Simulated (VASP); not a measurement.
# Ta2Sn3 (C2/m) in VASP: a series of runs, part 2 of 2

VASP 6.6.1. The steps go on from the part before.

## Step 4: Single point, PBE (22.32 Å³/atom)

This run uses another cell than the first one, of 22.32 Å³/atom.

INCAR

```
PREC     = Accurate       # precision mode
ENCUT    = 500            # plane-wave cutoff, eV
EDIFF    = 1E-6           # SCF threshold, eV
ISMEAR   = 0              # smearing method
SIGMA    = 0.1            # smearing width, eV
LREAL    = F              # projectors in reciprocal space
LASPH    = T              # aspherical terms in the spheres
NELM     = 120            # most SCF steps
ALGO     = Normal         # electronic algorithm
ISIF     = 2              # what is computed and relaxed
LWAVE    = F              # write WAVECAR
LCHARG   = F              # write CHGCAR
GGA      = PE             # functional
NBANDS   = 40             # bands
GGA_COMPAT= F
```

KPOINTS

```
regular mesh
0
Gamma
  8 8 6
```

POSCAR

```
Ta2Sn3
1.0
    4.2149789548     -2.3533456990      0.0354651045
    4.2149789548      2.3533456990      0.0354651045
   -0.2362968051      0.0000000000      5.6223152897
Ta Sn
2 3
Direct
    0.6725510031      0.6725510031      0.5988938386
    0.3274489969      0.3274489969      0.4011061614
    0.0000000000      0.0000000000      0.5000000000
    0.6621572908      0.6621572908      0.1084809932
    0.3378427092      0.3378427092      0.8915190068
```

Potentials or basis: VASP PAW PBE potentials, release 64 (Ta_pv, Sn_d).

Launch:

```console
> cat potpaw_PBE.64/Ta_pv/POTCAR potpaw_PBE.64/Sn_d/POTCAR > POTCAR
> mpirun -np 1 vasp_std > vasp.out
```

OUTCAR:

```text
PREC = Accurate
   ENCUT = 500
   EDIFF = 1E-6
   ISMEAR = 0
   LREAL = F
   LASPH = T
   NELM = 120
   ISIF = 2
   GGA = PE

 ion  position               nearest neighbor table
   1  0.673  0.673  0.599-   4 2.76   3 2.81   3 2.81   3 2.83   4 2.87   2 2.93   2 2.93   2 3.08
                             5 3.17   5 3.17   5 3.31
   2  0.327  0.327  0.401-   5 2.76   3 2.81   3 2.81   3 2.83   5 2.87   1 2.93   1 2.93   1 3.08
                             4 3.17   4 3.17   4 3.31
   3  0.000  0.000  0.500-   1 2.81   1 2.81   2 2.81   2 2.81   1 2.83   2 2.83   4 3.53   5 3.53
                             4 3.53   5 3.53   4 3.54   5 3.54
   4  0.662  0.662  0.108-   1 2.76   1 2.87   5 2.96   5 3.06   5 3.06   2 3.17   2 3.17   2 3.31
                             3 3.53   3 3.53   3 3.54
   5  0.338  0.338  0.892-   2 2.76   2 2.87   4 2.96   4 3.06   4 3.06   1 3.17   1 3.17   1 3.31
                             3 3.53   3 3.53   3 3.54

  LATTYP: Found a base centered monoclinic cell.
 ALAT       =     8.4302563100
 B/A-ratio  =     0.5583094066
 C/A-ratio  =     0.6675097978
 COS(beta)  =    -0.0335834784

  Lattice vectors:

 A1 = (   4.2149789548,  -2.3533456990,   0.0354651045)
 A2 = (   4.2149789548,   2.3533456990,   0.0354651045)
 A3 = (  -0.2362968051,   0.0000000000,   5.6223152897)

Analysis of symmetry for initial positions (statically):
=====================================================================
 Subroutine PRICEL returns:
 Original cell was already a primitive cell.

 Routine SETGRP: Setting up the symmetry group for a
 base centered monoclinic supercell.

 Subroutine GETGRP returns: Found  4 space group operations
 (whereof  4 operations were pure point group operations)
 out of a pool of  4 trial point group operations.

The static configuration has the point symmetry C_2h.

Analysis of symmetry for dynamics (positions and initial velocities):
[... 137 lines left out ...]
     AMIX_MAG =   1.60;   BMIX_MAG =  1.00
  volume/ion in A,a.u.               =      22.32       150.59
  Fermi-wavevector in a.u.,A,eV,Ry     =   1.360217  2.570437 25.173367  1.850190
  Thomas-Fermi vector in A             =   2.486898
   LORBIT       =      0    0 simple, 1 ext, 2 COOP (PROOUT), +10 PAW based schemes
   GGA     = PE    functional components
   LHFCALC =     F    Hartree Fock is set to
   AEXX    =    0.0000 exact exchange contribution
   IVDW    =     0    specifies the selected vdW correction
   LEPSILON=     F    determine dielectric tensor
   LRPA    =     F    only Hartree local field effects (RPA)
 non-spin polarized calculation
 Gauss-broadening in eV      SIGMA  =   0.10
  energy-cutoff  :      500.00
  volume of cell :      111.58
 maximum number of plane-waves:      2854
   NGX = 17   NGY = 17   NGZ = 21

 number of electron      64.0000019 magnetization

 Free energy of the ion-electron system (eV)
  ---------------------------------------------------
  ext. energy  EPLUGINS =         0.00000000
  ---------------------------------------------------
  free energy    TOTEN  =       -34.37985954 eV

  energy without entropy =      -34.36975082  energy(sigma->0) =      -34.37480518

 E-fermi :   8.1197     XC(G=0): -11.2096

 val. band max:        8.1188382298   @ k =  -0.3750   0.0000   0.1667
 cond. band min:       8.1204302870   @ k =  -0.3750  -0.3750   0.1667
 fundamental gap:      0.0015920572
 Fermi energy:         8.1197272362

 k-point     1 :       0.0000    0.0000    0.0000
  band No.  band energies     occupation
      1     -26.4992      2.00000
      2     -26.4973      2.00000
      3     -26.4623      2.00000
      4     -26.4489      2.00000
      5     -26.1959      2.00000
      6     -26.1273      2.00000
[... 1021 lines left out ...]
     39      11.6115      0.00000
     40      12.1141      0.00000

 [... further k-points ...]

------------------------ aborting loop because EDIFF is reached ----------------------------------------

  FORCE on cell =-STRESS in cart. coord.  units (eV):
  Direction    XX          YY          ZZ          XY          YZ          ZX
  --------------------------------------------------------------------------------------
  -------------------------------------------------------------------------------------
  Total        4.7528945      4.7444197      4.7782143      0.0000000      0.0000000     -0.0160014
  in kB       68.2478349     68.1261429     68.6114064      0.0000000      0.0000000     -0.2297681
  external PRESSURE =      68.3284614 kB  Pullay stress =       0.0000000 kB

 VOLUME and BASIS-vectors are now :
 -----------------------------------------------------------------------------
  energy-cutoff  :      500.00
  volume of cell :      111.58
      direct lattice vectors                 reciprocal lattice vectors
     4.214978955 -2.353345699  0.035465104     0.118582620 -0.212463473  0.004983835
     4.214978955  2.353345699  0.035465104     0.118582620  0.212463473  0.004983835
    -0.236296805  0.000000000  5.622315290    -0.001496019  0.000000000  0.177799793

 POSITION                                       TOTAL-FORCE (eV/Angst)
 -----------------------------------------------------------------------------------
      5.52806      0.00000      3.41487         0.008503      0.000000     -0.002106
      2.66560      0.00000      2.27837        -0.008503      0.000000      0.002106
     -0.11815      0.00000      2.81116        -0.000000      0.000000      0.000000
      5.55632      0.00000      0.65688        -0.002490      0.000000     -0.010155
      2.63734      0.00000      5.03636         0.002490      0.000000      0.010155
 -----------------------------------------------------------------------------------
    total drift:                               -0.000000     -0.000000      0.000000

  FREE ENERGIE OF THE ION-ELECTRON SYSTEM (eV)
  ---------------------------------------------------
  free  energy   TOTEN  =       -34.3798595439 eV

  energy  without entropy=      -34.3697508176  energy(sigma->0) =      -34.37480518
```

OSZICAR:

```text
N       E                     dE             d eps       ncg     rms          rms(c)
DAV:   1     0.704358493079E+03    0.70436E+03   -0.32021E+04  9616   0.235E+03
DAV:   2     0.525226618349E+02   -0.65184E+03   -0.63482E+03  9120   0.637E+02
DAV:   3    -0.312139615879E+02   -0.83737E+02   -0.80263E+02 10640   0.192E+02
DAV:   4    -0.355585463830E+02   -0.43446E+01   -0.42788E+01 11136   0.452E+01
DAV:   5    -0.357011184215E+02   -0.14257E+00   -0.14245E+00 11520   0.830E+00    0.183E+01
DAV:   6    -0.346642387616E+02    0.10369E+01   -0.14380E+00 11032   0.770E+00    0.887E+00
DAV:   7    -0.343793500950E+02    0.28489E+00   -0.94659E-01  9976   0.748E+00    0.103E+00
DAV:   8    -0.343788261945E+02    0.52390E-03   -0.13755E-01 10968   0.338E+00    0.428E-01
DAV:   9    -0.343796915856E+02   -0.86539E-03   -0.14642E-02 11264   0.899E-01    0.228E-01
DAV:  10    -0.343797835135E+02   -0.91928E-04   -0.10477E-03 12232   0.590E-01    0.761E-02
DAV:  11    -0.343798647878E+02   -0.81274E-04   -0.28738E-04 11288   0.180E-01    0.182E-02
DAV:  12    -0.343798562921E+02    0.84958E-05   -0.29489E-05 13712   0.732E-02    0.781E-03
DAV:  13    -0.343798586845E+02   -0.23924E-05   -0.14640E-05 10088   0.323E-02    0.316E-03
DAV:  14    -0.343798595439E+02   -0.85946E-06   -0.12096E-06  7432   0.103E-02
   1 F= -.34379860E+02 E0= -.34374805E+02  d E =-.101087E-01
```

Wall time 9.8 min (1 thread of Oxide Virtual Turin-like, shared host); peak memory 0.46 GiB.

Results:

* Free energy: -34.3799 eV
* Pressure: 6.8 GPa
* Largest force: 0.010 eV/Å
* Band gap on the k mesh: zero (bands 32 and 33 overlap by 0.82 eV)

Forces in eV/Å, atoms in the order of the input:
```
Ta   0.009  0.000 -0.002
Ta  -0.009  0.000  0.002
Sn   0.000  0.000  0.000
Sn  -0.002  0.000 -0.010
Sn   0.002  0.000  0.010
```

Levels at points of the mesh, in eV from the Fermi level:
```csv
k point,band 28,band 29,band 30,band 31,band 32,band 33,band 34,band 35,band 36,band 37
"(0.00, 0.00, 0.00)",-2.02,-1.86,-1.04,-0.92,-0.18,0.22,0.28,1.95,2.67,2.98
"(0.50, 0.00, 0.00)",-2.85,-1.78,-1.77,-1.22,-0.99,-0.07,0.02,1.97,2.07,2.51
"(0.50, 0.50, 0.00)",-2.76,-1.71,-1.61,-1.26,-1.01,-0.02,0.31,1.86,2.19,2.28
"(0.00, 0.00, 0.50)",-1.98,-1.82,-1.80,-1.52,-1.48,0.60,1.66,1.69,2.61,2.72
"(0.50, 0.00, 0.50)",-2.72,-2.40,-1.56,-1.45,-1.16,1.19,1.46,1.66,1.98,2.76
"(0.50, 0.50, 0.50)",-2.48,-2.17,-1.42,-1.28,-1.24,1.28,1.33,1.37,2.23,2.56
```

Caveat: the cell stands under pressure; spin-orbit coupling is left out, which moves the levels of the heavy elements.

## Step 5: Overview

| cell | gap on the mesh (eV) | pressure (GPa) | largest force (eV/Å) |
| --- | --- | --- | --- |
| a = 4.738, b = 4.738, c = 5.521 Å, angles 92.5, 92.5, 57.5°, 5 atoms, atomic positions A | none | 16.3 | 0.01 |
| a = 4.791, b = 4.791, c = 5.575 Å, angles 92.3, 92.3, 57.7°, 5 atoms, atomic positions B | none | 11.1 | 0.01 |
| a = 4.828, b = 4.828, c = 5.627 Å, angles 91.7, 91.7, 58.4°, 5 atoms, atomic positions C | none | 6.8 | 0.01 |

Alike in all rows: task single point; level PBE; potentials or basis VASP PAW PBE potentials, release 64 (Ta_pv, Sn_d); no spin polarisation; k mesh 8 × 8 × 6; cutoff (eV) 500; smearing gaussian 0.1 eV.

Caveats: the cell stands under pressure; spin-orbit coupling is left out, which moves the levels of the heavy elements.

Total energies depend on the potentials used, so only differences within one code and one set of settings carry meaning.
